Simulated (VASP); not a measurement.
# VWF4 (P2/c) in VASP: single point with PBEsol+U

Aim: the single point of VWF4 with PBEsol+U.

Everything below comes from runs of VASP 6.6.1. Logs are shortened: lines on timing, memory, paths and dates and some standing lists are left out, and cuts for length are marked.

**1. The cell of the first run**

The structure is monoclinic, space group P2/c (No. 13). Conventional cell: a = 5.605 Å, b = 5.632 Å, c = 4.282 Å, α = 90.00°, β = 90.05°, γ = 90.00°. Within 2.7 Å of V (site symmetry 2) lie 6 F at 2.05 to 2.10 Å and 2 V at 2.47 Å. Within 2.7 Å of W (site symmetry 2) lie 6 F at 2.07 to 2.22 Å and 2 W at 2.54 Å. F (site symmetry 1) has 2 V at 2.05 to 2.10 Å and 1 W at 2.07 Å and 6 F at 2.51 to 2.87 Å within 2.9 Å. F (site symmetry 1) has 1 V at 2.09 Å and 2 W at 2.09 to 2.22 Å and 8 F at 2.51 to 2.89 Å within 2.9 Å.

**2. Single point, PBEsol+U**

File INCAR:

```
ALGO = Normal
EDIFF = 1E-6
ENCUT = 520
GGA = PS
ISIF = 2
ISMEAR = -1
LASPH = T
LCHARG = F
LDAU = T
LDAUJ = 0 0 0
LDAUL = 2 -1 -1
LDAUPRINT = 1
LDAUTYPE = 2
LDAUU = 2.65 0 0
LMAXMIX = 4
LREAL = F
LWAVE = F
NBANDS = 67
NELM = 150
PREC = Accurate
SIGMA = 0.1
```

File KPOINTS:

```
k-points
0
Gamma
  4 3 4
```

File POSCAR:

```
VWF4
1.0
    5.6050787089      0.0000000000      0.0377443306
    0.0000000000      5.6316911940      0.0000000000
   -0.0253061483      0.0000000000      4.2816192219
V W F
2 2 8
Direct
    0.5000000000      0.6100794448      0.2500000000
    0.5000000000      0.3899205552      0.7500000000
    0.0000000000      0.1213222571      0.2500000000
    0.0000000000      0.8786777429      0.7500000000
    0.2405473427      0.3705772797      0.4126082232
    0.7594526573      0.3705772797      0.0873917768
    0.7594526573      0.6294227203      0.5873917768
    0.2405473427      0.6294227203      0.9126082232
    0.2812230237      0.8783556119      0.4284578950
    0.7187769763      0.8783556119      0.0715421050
    0.7187769763      0.1216443881      0.5715421050
    0.2812230237      0.1216443881      0.9284578950
```

Potentials or basis: VASP PAW PBE potentials, release 64 (V_sv, W_sv, F).

Command:

```sh
$ cat potpaw_PBE.64/V_sv/POTCAR potpaw_PBE.64/W_sv/POTCAR potpaw_PBE.64/F/POTCAR > POTCAR
$ mpirun -np 1 vasp_std > vasp.out
```

OUTCAR:

```text
EDIFF = 1E-6
   ENCUT = 520
   GGA = PS
   ISIF = 2
   ISMEAR = -1
   LASPH = T
   LREAL = F
   NELM = 150
   PREC = Accurate

 ion  position               nearest neighbor table
   1  0.500  0.610  0.250-   7 2.05   8 2.05   9 2.09  10 2.09   5 2.10   6 2.10   2 2.47   2 2.47

   2  0.500  0.390  0.750-   5 2.05   6 2.05  11 2.09  12 2.09   7 2.10   8 2.10   1 2.47   1 2.47

   3  0.000  0.121  0.250-   5 2.07   6 2.07  11 2.09  12 2.09   9 2.22  10 2.22   4 2.54   4 2.54

   4  0.000  0.879  0.750-   7 2.07   8 2.07   9 2.09  10 2.09  11 2.22  12 2.22   3 2.54   3 2.54

   5  0.241  0.371  0.413-   2 2.05   3 2.07   1 2.10
   6  0.759  0.371  0.087-   2 2.05   3 2.07   1 2.10
   7  0.759  0.629  0.587-   1 2.05   4 2.07   2 2.10
   8  0.241  0.629  0.913-   1 2.05   4 2.07   2 2.10
   9  0.281  0.878  0.428-   1 2.09   4 2.09   3 2.22
  10  0.719  0.878  0.072-   1 2.09   4 2.09   3 2.22
  11  0.719  0.122  0.572-   2 2.09   3 2.09   4 2.22
  12  0.281  0.122  0.928-   2 2.09   3 2.09   4 2.22

  LATTYP: Found a simple monoclinic cell.
 ALAT       =     4.2816940062
 B/A-ratio  =     1.3152951112
 C/A-ratio  =     1.3091093814
 COS(beta)  =    -0.0008235035

  Lattice vectors:

 A1 = (  -0.0253061483,   0.0000000000,   4.2816192219)
 A2 = (   0.0000000000,   5.6316911940,   0.0000000000)
 A3 = (  -5.6050787089,   0.0000000000,  -0.0377443306)

Analysis of symmetry for initial positions (statically):
=====================================================================
 Subroutine PRICEL returns:
 Original cell was already a primitive cell.

 Routine SETGRP: Setting up the symmetry group for a
 simple monoclinic supercell.

 Subroutine GETGRP returns: Found  4 space group operations
 (whereof  2 operations were pure point group operations)
 out of a pool of  4 trial point group operations.

The static configuration has the point symmetry S_2 .
 The point group associated with its full space group is C_2h.

Analysis of symmetry for dynamics (positions and initial velocities):
=====================================================================
 Subroutine PRICEL returns:
 Original cell was already a primitive cell.

 Routine SETGRP: Setting up the symmetry group for a
 simple monoclinic supercell.

 Subroutine GETGRP returns: Found  4 space group operations
 (whereof  2 operations were pure point group operations)
 out of a pool of  4 trial point group operations.

The dynamic configuration has the point symmetry S_2 .
 The point group associated with its full space group is C_2h.

 Subroutine INISYM returns: Found  4 space group operations
 (whereof  2 operations are pure point group operations),
 and found     1 'primitive' translations

----------------------------------------------------------------------------------------

                                     Primitive cell

  volume of cell :     135.1593

  direct lattice vectors                    reciprocal lattice vectors
     5.605078709  0.000000000  0.037744331     0.178402526  0.000000000  0.001054433
     0.000000000  5.631691194  0.000000000     0.000000000  0.177566554  0.000000000
[... 146 lines left out ...]
spin component  1

  0.1344  0.1260 -0.0000 -0.0000  0.0000
  0.1260  0.4340 -0.0000  0.0000  0.0000
 -0.0000 -0.0000  0.3753 -0.1084 -0.0400
 -0.0000  0.0000 -0.1084  0.2042 -0.1326
  0.0000  0.0000 -0.0400 -0.1326  0.4631

spin component  2

  0.1344  0.1260 -0.0000 -0.0000  0.0000
  0.1260  0.4340 -0.0000  0.0000  0.0000
 -0.0000 -0.0000  0.3753 -0.1084 -0.0400
 -0.0000  0.0000 -0.1084  0.2042 -0.1326
  0.0000  0.0000 -0.0400 -0.1326  0.4631

 occupancies and eigenvectors

  o =  0.0885  v = -0.9395  0.3426 -0.0000 -0.0000  0.0000  0.0000  0.0000  0.0000  0.0000  0.0000      0.0000  0.0000  0.0000  0.0000  0.0000  0.0000  0.0000  0.0000  0.0000  0.0000
  o =  0.0885  v =  0.0000  0.0000  0.0000  0.0000  0.0000 -0.9395  0.3426 -0.0000 -0.0000  0.0000      0.0000  0.0000  0.0000  0.0000  0.0000  0.0000  0.0000  0.0000  0.0000  0.0000
  o =  0.0999  v =  0.0000 -0.0000 -0.3866 -0.8517 -0.3536  0.0000  0.0000  0.0000  0.0000  0.0000      0.0000  0.0000  0.0000  0.0000  0.0000  0.0000  0.0000  0.0000  0.0000  0.0000
  o =  0.0999  v =  0.0000  0.0000  0.0000  0.0000  0.0000  0.0000 -0.0000 -0.3866 -0.8517 -0.3536      0.0000  0.0000  0.0000  0.0000  0.0000  0.0000  0.0000  0.0000  0.0000  0.0000
  o =  0.4234  v =  0.0000 -0.0000 -0.9210  0.3366  0.1963  0.0000  0.0000  0.0000  0.0000  0.0000      0.0000  0.0000  0.0000  0.0000  0.0000  0.0000  0.0000  0.0000  0.0000  0.0000
  o =  0.4234  v =  0.0000  0.0000  0.0000  0.0000  0.0000  0.0000 -0.0000 -0.9210  0.3366  0.1963      0.0000  0.0000  0.0000  0.0000  0.0000  0.0000  0.0000  0.0000  0.0000  0.0000
  o =  0.4799  v = -0.3426 -0.9395  0.0000  0.0000 -0.0000  0.0000  0.0000  0.0000  0.0000  0.0000      0.0000  0.0000  0.0000  0.0000  0.0000  0.0000  0.0000  0.0000  0.0000  0.0000
  o =  0.4799  v =  0.0000  0.0000  0.0000  0.0000  0.0000 -0.3426 -0.9395  0.0000  0.0000 -0.0000      0.0000  0.0000  0.0000  0.0000  0.0000  0.0000  0.0000  0.0000  0.0000  0.0000
  o =  0.5192  v =  0.0000  0.0000  0.0000  0.0000  0.0000  0.0000 -0.0000  0.0482 -0.4016  0.9146      0.0000  0.0000  0.0000  0.0000  0.0000  0.0000  0.0000  0.0000  0.0000  0.0000
  o =  0.5192  v =  0.0000 -0.0000  0.0482 -0.4016  0.9146  0.0000  0.0000  0.0000  0.0000  0.0000      0.0000  0.0000  0.0000  0.0000  0.0000  0.0000  0.0000  0.0000  0.0000  0.0000

atom =   2  type =  1  l = 2

 onsite density matrix

spin component  1

  0.1344  0.1260 -0.0000 -0.0000  0.0000
  0.1260  0.4340 -0.0000  0.0000  0.0000
 -0.0000 -0.0000  0.3753 -0.1084 -0.0400
 -0.0000  0.0000 -0.1084  0.2042 -0.1326
  0.0000  0.0000 -0.0400 -0.1326  0.4631

spin component  2

  0.1344  0.1260 -0.0000 -0.0000  0.0000
  0.1260  0.4340 -0.0000  0.0000  0.0000
 -0.0000 -0.0000  0.3753 -0.1084 -0.0400
 -0.0000  0.0000 -0.1084  0.2042 -0.1326
  0.0000  0.0000 -0.0400 -0.1326  0.4631

 occupancies and eigenvectors

  o =  0.0885  v = -0.9395  0.3426 -0.0000 -0.0000  0.0000  0.0000  0.0000  0.0000  0.0000  0.0000      0.0000  0.0000  0.0000  0.0000  0.0000  0.0000  0.0000  0.0000  0.0000  0.0000
  o =  0.0885  v =  0.0000  0.0000  0.0000  0.0000  0.0000 -0.9395  0.3426 -0.0000 -0.0000  0.0000      0.0000  0.0000  0.0000  0.0000  0.0000  0.0000  0.0000  0.0000  0.0000  0.0000
  o =  0.0999  v =  0.0000 -0.0000 -0.3866 -0.8517 -0.3536  0.0000  0.0000  0.0000  0.0000  0.0000      0.0000  0.0000  0.0000  0.0000  0.0000  0.0000  0.0000  0.0000  0.0000  0.0000
  o =  0.0999  v =  0.0000  0.0000  0.0000  0.0000  0.0000  0.0000 -0.0000 -0.3866 -0.8517 -0.3536      0.0000  0.0000  0.0000  0.0000  0.0000  0.0000  0.0000  0.0000  0.0000  0.0000
  o =  0.4234  v =  0.0000 -0.0000 -0.9210  0.3366  0.1963  0.0000  0.0000  0.0000  0.0000  0.0000      0.0000  0.0000  0.0000  0.0000  0.0000  0.0000  0.0000  0.0000  0.0000  0.0000
  o =  0.4234  v =  0.0000  0.0000  0.0000  0.0000  0.0000  0.0000 -0.0000 -0.9210  0.3366  0.1963      0.0000  0.0000  0.0000  0.0000  0.0000  0.0000  0.0000  0.0000  0.0000  0.0000
  o =  0.4799  v = -0.3426 -0.9395  0.0000  0.0000 -0.0000  0.0000  0.0000  0.0000  0.0000  0.0000      0.0000  0.0000  0.0000  0.0000  0.0000  0.0000  0.0000  0.0000  0.0000  0.0000
  o =  0.4799  v =  0.0000  0.0000  0.0000  0.0000  0.0000 -0.3426 -0.9395  0.0000  0.0000 -0.0000      0.0000  0.0000  0.0000  0.0000  0.0000  0.0000  0.0000  0.0000  0.0000  0.0000
  o =  0.5192  v =  0.0000  0.0000  0.0000  0.0000  0.0000  0.0000 -0.0000  0.0482 -0.4016  0.9146      0.0000  0.0000  0.0000  0.0000  0.0000  0.0000  0.0000  0.0000  0.0000  0.0000
  o =  0.5192  v =  0.0000 -0.0000  0.0482 -0.4016  0.9146  0.0000  0.0000  0.0000  0.0000  0.0000      0.0000  0.0000  0.0000  0.0000  0.0000  0.0000  0.0000  0.0000  0.0000  0.0000

 number of electron     110.0000012 magnetization

 Free energy of the ion-electron system (eV)
  ---------------------------------------------------
  ext. energy  EPLUGINS =         0.00000000
  ---------------------------------------------------
  free energy    TOTEN  =       -78.39116483 eV

  energy without entropy =      -78.25473817  energy(sigma->0) =      -78.32295150

 E-fermi :   7.4670     XC(G=0): -11.5528

 val. band max:        7.4141120637   @ k =   0.0000   0.3333   0.5000
 cond. band min:       7.5001253250   @ k =   0.5000   0.0000   0.2500
 fundamental gap:      0.0860132613
 Fermi energy:         7.4670066400

 k-point     1 :       0.0000    0.0000    0.0000
  band No.  band energies     occupation
      1     -68.2207      2.00000
      2     -68.0751      2.00000
      3     -57.4702      2.00000
      4     -57.3198      2.00000
      5     -33.0034      2.00000
      6     -32.9670      2.00000
[... 1389 lines left out ...]
     66      10.2091      0.00000
     67      10.3994      0.00000

------------------------ aborting loop because EDIFF is reached ----------------------------------------

  FORCE on cell =-STRESS in cart. coord.  units (eV):
  Direction    XX          YY          ZZ          XY          YZ          ZX
  --------------------------------------------------------------------------------------
  -------------------------------------------------------------------------------------
  Total        2.1805984      0.9339564      1.3472000      0.0000000      0.0000000      0.1638551
  in kB       25.8488006     11.0711141     15.9697005      0.0000000      0.0000000      1.9423377
  external PRESSURE =      17.6298717 kB  Pullay stress =       0.0000000 kB

 VOLUME and BASIS-vectors are now :
 -----------------------------------------------------------------------------
  energy-cutoff  :      520.00
  volume of cell :      135.16
      direct lattice vectors                 reciprocal lattice vectors
     5.605078709  0.000000000  0.037744331     0.178402526  0.000000000  0.001054433
     0.000000000  5.631691194  0.000000000     0.000000000  0.177566554  0.000000000
    -0.025306148  0.000000000  4.281619222    -0.001572696  0.000000000  0.233547205

 POSITION                                       TOTAL-FORCE (eV/Angst)
 -----------------------------------------------------------------------------------
      2.79621      3.43578      1.08928         0.000000      0.081227      0.000000
      2.78356      2.19591      3.23009         0.000000     -0.081227      0.000000
     -0.00633      0.68325      1.07040         0.000000     -0.086954      0.000000
     -0.01898      4.94844      3.21121         0.000000      0.086954      0.000000
      1.33785      2.08698      1.77571        -0.012273      0.058037      0.001106
      4.25458      2.08698      0.40284         0.012273      0.058037     -0.001106
      4.24193      3.54471      2.54365         0.012273     -0.058037     -0.001106
      1.32519      3.54471      3.91652        -0.012273     -0.058037      0.001106
      1.56543      4.94663      1.84511         0.144325     -0.016560     -0.040037
      4.02699      4.94663      0.33345        -0.144325     -0.016560      0.040037
      4.01434      0.68506      2.47426        -0.144325      0.016560      0.040037
      1.55278      0.68506      3.98592         0.144325      0.016560     -0.040037
 -----------------------------------------------------------------------------------
    total drift:                               -0.000000      0.000000     -0.000000

  FREE ENERGIE OF THE ION-ELECTRON SYSTEM (eV)
  ---------------------------------------------------
  free  energy   TOTEN  =       -78.3911648266 eV

  energy  without entropy=      -78.2547381746  energy(sigma->0) =      -78.32295150
```

Wall time 3.9 min (1 thread of Intel Xeon Platinum 8488C (Sapphire Rapids), shared host); peak memory 0.3 GiB.

Results:

- Free energy: -78.3912 eV
- Pressure: 1.8 GPa
- Largest force: 0.151 eV/Å
- Band gap on the k mesh: zero (bands 55 and 56 overlap by 0.55 eV)

Forces on the atoms (eV/Å):
```
V    0.000  0.081  0.000
V    0.000 -0.081  0.000
W    0.000 -0.087  0.000
W    0.000  0.087  0.000
F   -0.012  0.058  0.001
F    0.012  0.058 -0.001
F    0.012 -0.058 -0.001
F   -0.012 -0.058  0.001
F    0.144 -0.017 -0.040
F   -0.144 -0.017  0.040
F   -0.144  0.017  0.040
F    0.144  0.017 -0.040
```

Eigenvalues of the final occupation matrices:
| site | spin | trace | eigenvalues |
| --- | --- | --- | --- |
| site 1 d | 1 | 1.61 | 0.09 0.10 0.42 0.48 0.52 |
| site 1 d | 2 | 1.61 | 0.09 0.10 0.42 0.48 0.52 |
| site 2 d | 1 | 1.61 | 0.09 0.10 0.42 0.48 0.52 |
| site 2 d | 2 | 1.61 | 0.09 0.10 0.42 0.48 0.52 |

Caveat: the k points lie up to 0.37 Å⁻¹ apart, too coarse for converged energies and pressures of a metal; the PAW data sets were made with another functional, which shifts forces and pressure a little; spin-orbit coupling is left out, which moves the levels of the heavy elements; the run has no spin polarisation; U without spin polarisation on a metal has little footing.
